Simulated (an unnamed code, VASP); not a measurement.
# Al3Si2I: VASP beside the unnamed code

```
CELL_PARAMETERS angstrom
4.53098 0.00000 0.00000
-2.26549 3.92394 0.00000
0.00000 0.00000 8.32140
ATOMIC_POSITIONS crystal
Al 0.66667 0.33333 0.50000
Al 0.00000 0.00000 0.00000
Al 0.00000 0.00000 0.50000
Si 0.33333 0.66667 0.35156
Si 0.33333 0.66667 0.64844
I 0.66667 0.33333 0.00000
```

Change from the starting cell: species swapped into the Ce2Si3Ni type (P-6m2, No. 187).

Alike in both runs: functional PBE; k mesh 3 × 3 × 2; occupations gaussian, width 0.15 eV; no spin polarisation.

The unnamed code relaxed the structure, and its values are those at the end. VASP's run is a single point on that final structure, the one shown.

|  | VASP | unnamed code |
| --- | --- | --- |
| version | VASP 6.6.1 | unnamed code |
| potentials or method | VASP PAW PBE potentials, release 64 (Al, Si, I) | scalar-relativistic, plane waves, PAW |
| plane-wave cutoff (eV) | 500 | 420 |
| valence electrons in the cell | 24 | 34 |

```tsv
	VASP	unnamed code	unnamed code less VASP
gap on the k mesh at the Fermi level (eV)	none	none	-
pressure (GPa)	0.5	0.6	+0.04
rms of the force components (eV/Å)	0.026	0.021	-0.0053
```

A gap of «none» marks a metal or a gap that the smearing closes. VASP's potentials hold 24 valence electrons a cell and the unnamed code's 34, so a difference there can come from the potentials and not from the codes.

The k mesh is coarse, so the values compare programs but aren't converged. Neither program's run includes spin-orbit coupling.

Cost of the runs:

|  | VASP | unnamed code |
| --- | --- | --- |
| wall time | not given | 15 s |
| run on | 1 core | 1 thread |
| processor | Intel Xeon 8259CL | Arm Neoverse V2 |
| launch command | `mpirun -np 1 vasp_std > vasp.out` | `dft run input.yaml --threads 1 --pin off --max-ram 2560MiB --backend cpu --events-out ev --progress --plain --runs-dir out` |

Each run was timed once on a shared host, so it is rough. The unnamed code's time covers its whole relaxation, of 8 steps. The unnamed code was a development build.
